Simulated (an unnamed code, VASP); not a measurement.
**TaN: VASP beside the unnamed code**

Contents of INCAR:

```
SYSTEM = TaN
PREC = Accurate ; ENCUT = 520
EDIFF = 1E-6 ; ISMEAR = 0
SIGMA = 0.15 ; LREAL = .False.
LASPH = .True. ; NELM = 100
ALGO = Normal ; ISIF = 2
LWAVE = .False. ; LCHARG = .False.
GGA = CA ; NBANDS = 42
```

File KPOINTS:

```
regular mesh
0
Gamma
  15 15 5
  0 0 0
```

The input POSCAR:

```
TaN
1.0
    1.4532781440     -2.5171515829      0.0000000000
    0.0000000000      0.0000000000     -2.8514389807
    8.7196688639      5.0343031657      0.0000000000
Ta N
4 4
Direct
    0.5000000000      0.5000000000      0.0833333333
    0.0000000000      0.5000000000      0.3333333333
    0.5000000000      0.5000000000      0.5833333333
    0.0000000000      0.5000000000      0.8333333333
    0.0000000000      0.0000000000      0.0000000000
    0.5000000000      0.0000000000      0.2500000000
    0.0000000000      0.0000000000      0.5000000000
    0.5000000000      0.0000000000      0.7500000000
```

Input for the unnamed code:

```yaml
crystal:
  lattice:
    - [1.453278144, -2.5171515829, 0.0]
    - [0.0, 0.0, -2.8514389807]
    - [8.7196688639, 5.0343031657, 0.0]
  atoms:
    - { symbol: Ta, position: [0.5, 0.5, 0.0833333333] }
    - { symbol: Ta, position: [0.0, 0.5, 0.3333333333] }
    - { symbol: Ta, position: [0.5, 0.5, 0.5833333333] }
    - { symbol: Ta, position: [0.0, 0.5, 0.8333333333] }
    - { symbol: "N", position: [0.0, 0.0, 0.0] }
    - { symbol: "N", position: [0.5, 0.0, 0.25] }
    - { symbol: "N", position: [0.0, 0.0, 0.5] }
    - { symbol: "N", position: [0.5, 0.0, 0.75] }
basis:
  ecutwfc: 520.0
kpoints:
  mp_grid: { grid: [15, 15, 5] }
hamiltonian:
  xc: lda
  pseudopotentials: { kind: paw, paw: { folder: soft_1 } }
scf:
  occupations: { method: gaussian, width: 0.15 }
output:
  forces: true
  stress: true
  eigenvalues: true
```

Alike in both runs: task single point; functional LDA; k mesh 15 × 15 × 5; occupations gaussian, width 0.15 eV; no spin polarisation.

|  | VASP | unnamed code |
| --- | --- | --- |
| version | VASP 6.6.1 | unnamed code |
| potentials or method | VASP PAW LDA potentials, release 64 (Ta_pv, N), cutoff 520 eV | scalar-relativistic, plane waves, PAW |
| valence electrons in the cell | 64 | 72 |

The unnamed code gave:

```
gap on the k mesh at the Fermi level (eV)                     : none
pressure (GPa)                                                : 0.0
traceless stress, the component that is largest in VASP (GPa) : 0.02
```

**Question.** What did VASP give for the same quantities?

**Answer.** gap on the k mesh at the Fermi level (eV): none; pressure (GPa): 2.1; traceless stress, the component that is largest in VASP (GPa): 0.20.

LDA's correlation is that of Perdew and Zunger in VASP and of Perdew and Wang (1992) in the unnamed code. A gap of «none» marks a metal or a gap that the smearing closes. VASP's potentials hold 64 valence electrons a cell and the unnamed code's 72, so a difference there can come from the potentials and not from the codes.

Spin-orbit coupling is off throughout.

How long it took:

|  | VASP | unnamed code |
| --- | --- | --- |
| wall time | not given | 73 s |
| run on | 1 core | 2 threads |
| processor | Intel Xeon Platinum 8488C (Sapphire Rapids) | Arm Neoverse N1 |
| launch command | `mpirun -np 1 vasp_std > vasp.out` | `dft run input.yaml --threads 2 --pin off --max-ram 4096MiB --backend cpu --events-out ev --progress --plain --runs-dir out` |

Each time is that of a single run on a shared host, so it is rough. A time includes anything else that the run computed. The unnamed code was a development build.
